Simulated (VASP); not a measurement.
# MoSeS in VASP: single point with PBEsol+D4

Aim: the single point of MoSeS with PBEsol+D4.

Everything below comes from runs of VASP 6.6.1. Logs are shortened: lines on timing, memory, paths and dates and some standing lists are left out, and cuts for length are marked.

**1. The cell of the first run**

The cell holds a slab with vacuum, 3 atoms: a = 3.218 Å, b = 3.218 Å, c = 24.760 Å, α = 90.00°, β = 90.00°, γ = 120.00°.

**2. Single point, PBEsol+D4**

The input, INCAR:

```
SYSTEM = MoSeS
PREC = Accurate ; ENCUT = 400
EDIFF = 1E-6 ; ISMEAR = 0
SIGMA = 0.04 ; LREAL = .False.
LASPH = .True. ; NELM = 120
ALGO = Normal ; ISIF = 2
LWAVE = .False. ; LCHARG = .True.
LDIPOL = .True. ; IDIPOL = 3
DIPOL = 0.5 0.5 0.626 ; GGA = PS
IVDW = 13 ; LELF = .True.
LVHAR = .True. ; LVACPOTAV = .True.
NBANDS = 20 ; GGA_COMPAT = .False.
NELMDL = -8
```

The input, KPOINTS:

```
Automatic mesh
0
Gamma
  12 12 1
  0 0 0
```

The input, POSCAR:

```
MoSeS
1.0
    3.2176701453      0.0000000000      0.0000000000
   -1.6088350727      2.7865840868      0.0000000000
    0.0000000000      0.0000000000     24.7600000000
S Mo Se
1 1 1
Direct
    0.0000000000      0.0000000000      0.5624320341
    0.3333333333      0.6666666667      0.6235873094
    0.0000000000      0.0000000000      0.6918351901
```

Potentials or basis: VASP PAW PBE potentials, release 64 (S, Mo_sv, Se).

Command:

```console
$ cat potpaw_PBE.64/S/POTCAR potpaw_PBE.64/Mo_sv/POTCAR potpaw_PBE.64/Se/POTCAR > POTCAR
$ mpirun -np 1 vasp_std > vasp.out
```

OUTCAR:

```text
SYSTEM = MoSeS
   PREC = Accurate
   ENCUT = 400
   EDIFF = 1E-6
   ISMEAR = 0
   LREAL = .False.
   LASPH = .True.
   NELM = 120
   ISIF = 2
   GGA = PS
   IVDW = 13
   NELMDL = -8

 ion  position               nearest neighbor table
   1  0.000  0.000  0.562-   2 2.40   2 2.40   2 2.40
   2  0.333  0.667  0.624-   1 2.40   1 2.40   1 2.40   3 2.51   3 2.51   3 2.51
   3  0.000  0.000  0.692-   2 2.51   2 2.51   2 2.51

  LATTYP: Found a hexagonal cell.
 ALAT       =     3.2176701453
 C/A-ratio  =     7.6950087740

  Lattice vectors:

 A1 = (   3.2176701453,   0.0000000000,   0.0000000000)
 A2 = (  -1.6088350727,   2.7865840868,   0.0000000000)
 A3 = (   0.0000000000,   0.0000000000,  24.7600000000)

Analysis of symmetry for initial positions (statically):
=====================================================================
 Subroutine PRICEL returns:
 Original cell was already a primitive cell.

 Routine SETGRP: Setting up the symmetry group for a
 hexagonal supercell.

 Subroutine GETGRP returns: Found  6 space group operations
 (whereof  6 operations were pure point group operations)
 out of a pool of 24 trial point group operations.

The static configuration has the point symmetry C_3v.

Analysis of symmetry for dynamics (positions and initial velocities):
=====================================================================
 Subroutine PRICEL returns:
 Original cell was already a primitive cell.

 Routine SETGRP: Setting up the symmetry group for a
 hexagonal supercell.

 Subroutine GETGRP returns: Found  6 space group operations
 (whereof  6 operations were pure point group operations)
 out of a pool of 24 trial point group operations.

The dynamic configuration has the point symmetry C_3v.

 Subroutine INISYM returns: Found  6 space group operations
 (whereof  6 operations are pure point group operations),
 and found     1 'primitive' translations

----------------------------------------------------------------------------------------

                                     Primitive cell

  volume of cell :     222.0058

  direct lattice vectors                    reciprocal lattice vectors
     3.217670145  0.000000000  0.000000000     0.310783876  0.179431155  0.000000000
    -1.608835073  2.786584087  0.000000000     0.000000000  0.358862309  0.000000000
     0.000000000  0.000000000 24.760000000     0.000000000  0.000000000  0.040387722

  length of vectors
     3.217670145  3.217670145 24.760000000     0.358862309  0.358862309  0.040387722
[... 81 lines left out ...]
   IBRION =     -1    ionic relax: 0-MD 1-quasi-New 2-CG
   NFREE  =      0    steps in history (QN), initial steepest desc. (CG)
   ISIF   =      2    stress and relaxation
   ISYM   =      2    0-nonsym 1-usesym 2-fastsym
   POTIM  = 0.5000    time-step for ionic-motion
   TEBEG  =    0.0;   TEEND  =   0.0 temperature during run
   PSTRESS=    0.0 pullay stress
   NELECT =      26.0000    total number of electrons
   NUPDOWN=      -1.0000    fix difference up-down
   EMIN   =  10.00;   EMAX   =-10.00  energy-range for DOS
   EFERMI =   0.00;   METHOD = LEGACY
   ISMEAR =     0;   SIGMA  =   0.04  broadening in eV -4-tet -1-fermi 0-gaus
   EFERMI_NEDOS =   21; number of points for ismear=-14 and -15
   IALGO  =     38    algorithm
   IMIX   =      4    mixing-type and parameters
     AMIX     =   0.40;   BMIX     =  1.00
     AMIX_MAG =   1.60;   BMIX_MAG =  1.00
  volume/ion in A,a.u.               =      74.00       499.39
  Fermi-wavevector in a.u.,A,eV,Ry     =   0.800961  1.513596  8.728654  0.641538
  Thomas-Fermi vector in A             =   1.908356
   LORBIT       =      0    0 simple, 1 ext, 2 COOP (PROOUT), +10 PAW based schemes
   GGA     = PS    functional components
   LHFCALC =     F    Hartree Fock is set to
   AEXX    =    0.0000 exact exchange contribution
   IVDW    =    13    specifies the selected vdW correction
   LEPSILON=     F    determine dielectric tensor
   LRPA    =     F    only Hartree local field effects (RPA)
 non-spin polarized calculation
 Gauss-broadening in eV      SIGMA  =   0.04
  energy-cutoff  :      400.00
  volume of cell :      222.01
 maximum number of plane-waves:      4056
 NGX is ok and might be reduce to    24
   NGX = 11   NGY = 11   NGZ = 81

 dipolmoment           0.000000      0.000000      0.000020 electrons x Angstroem

 number of electron      26.0000003 magnetization

 dipolmoment           0.000000      0.000000     -0.034819 electrons x Angstroem

 Free energy of the ion-electron system (eV)
  ---------------------------------------------------
  ext. energy  EPLUGINS =         0.00000000
  ---------------------------------------------------
  free energy    TOTEN  =       -22.47836467 eV

  energy without entropy =      -22.47836467  energy(sigma->0) =      -22.47836467

 E-fermi :  -2.4440     XC(G=0):  -3.1834

 val. band max:       -2.6237833719   @ k =   0.0000   0.0000   0.0000
 cond. band min:      -0.9780752141   @ k =   0.3333   0.3333   0.0000
 fundamental gap:      1.6457081578
 Fermi energy:        -2.4440059536

 k-point     1 :       0.0000    0.0000    0.0000
  band No.  band energies     occupation
      1     -63.2824      2.00000
      2     -37.4924      2.00000
      3     -37.2685      2.00000
      4     -37.2685      2.00000
      5     -16.9487      2.00000
      6     -15.5671      2.00000
[... 426 lines left out ...]
     19       4.5923      0.00000
     20       6.8416      0.00000

------------------------ aborting loop because EDIFF is reached ----------------------------------------

  DFT-D4 for vdW energy calculation

  Edisp (eV):   -0.53165

  FORCE on cell =-STRESS in cart. coord.  units (eV):
  Direction    XX          YY          ZZ          XY          YZ          ZX
  --------------------------------------------------------------------------------------
  -------------------------------------------------------------------------------------
  Total      -0.89704    -0.89704     0.03983     0.00000     0.00000    -0.00000
  in kB      -6.47377    -6.47377     0.28742     0.00000     0.00000    -0.00000
  external pressure =       -4.22 kB  Pullay stress =        0.00 kB

 VOLUME and BASIS-vectors are now :
 -----------------------------------------------------------------------------
  energy-cutoff  :      400.00
  volume of cell :      222.01
      direct lattice vectors                 reciprocal lattice vectors
     3.217670145  0.000000000  0.000000000     0.310783876  0.179431155  0.000000000
    -1.608835073  2.786584087  0.000000000     0.000000000  0.358862309  0.000000000
     0.000000000  0.000000000 24.760000000     0.000000000  0.000000000  0.040387722

 POSITION                                       TOTAL-FORCE (eV/Angst)
 -----------------------------------------------------------------------------------
      0.00000      0.00000     13.92582        -0.000000      0.000000     -0.048887
     -0.00000      1.85772     15.44002        -0.000000     -0.000000      0.005222
      0.00000      0.00000     17.12984         0.000000     -0.000000      0.043666
 -----------------------------------------------------------------------------------
    total drift:                                0.000000     -0.000000     -0.000233

  FREE ENERGIE OF THE ION-ELECTRON SYSTEM (eV)
  ---------------------------------------------------
  free  energy   TOTEN  =       -23.0100137794 eV

  energy  without entropy=      -23.0100137794  energy(sigma->0) =      -23.01001378

 vacuum level on the upper side and lower side of the slab         2.723         3.426
```

OSZICAR:

```text
N       E                     dE             d eps       ncg     rms          rms(c)
DAV:   1     0.125703392919E+03    0.12570E+03   -0.12102E+04  1064   0.820E+02
DAV:   2    -0.138453880876E+02   -0.13955E+03   -0.13498E+03  1048   0.198E+02
DAV:   3    -0.236358284140E+02   -0.97904E+01   -0.97302E+01  1024   0.469E+01
[... 19 lines left out ...]
DAV:  23    -0.224783497195E+02   -0.59534E-05   -0.79393E-08   700   0.131E-03    0.195E-03
DAV:  24    -0.224783619516E+02   -0.12232E-04   -0.45146E-07   680   0.184E-03    0.481E-04
DAV:  25    -0.224783629577E+02   -0.10061E-05   -0.18218E-08   592   0.600E-04    0.442E-04
DAV:  26    -0.224783643331E+02   -0.13754E-05   -0.40920E-08   616   0.521E-04    0.189E-04
DAV:  27    -0.224783646742E+02   -0.34119E-06   -0.80929E-09   532   0.261E-04
   1 F= -.23010014E+02 E0= -.23010014E+02  d E =-.719615E-12
```

Wall time 3.4 min (1 thread of Intel Xeon 8481C, shared host); peak memory 0.3 GiB.

What came out:

```yaml
Free_energy: -23.0100 eV
Largest_force: 0.049 eV/Å
Band_gap_on_the_k_mesh: 1.65 eV
Dispersion_energy_per_atom: -0.177 eV
```

Forces on the atoms (eV/Å):
```
S    0.000  0.000 -0.049
Mo   0.000  0.000  0.005
Se   0.000  0.000  0.044
```

Caveat: the PAW data sets were made with another functional, which shifts forces and pressure a little.
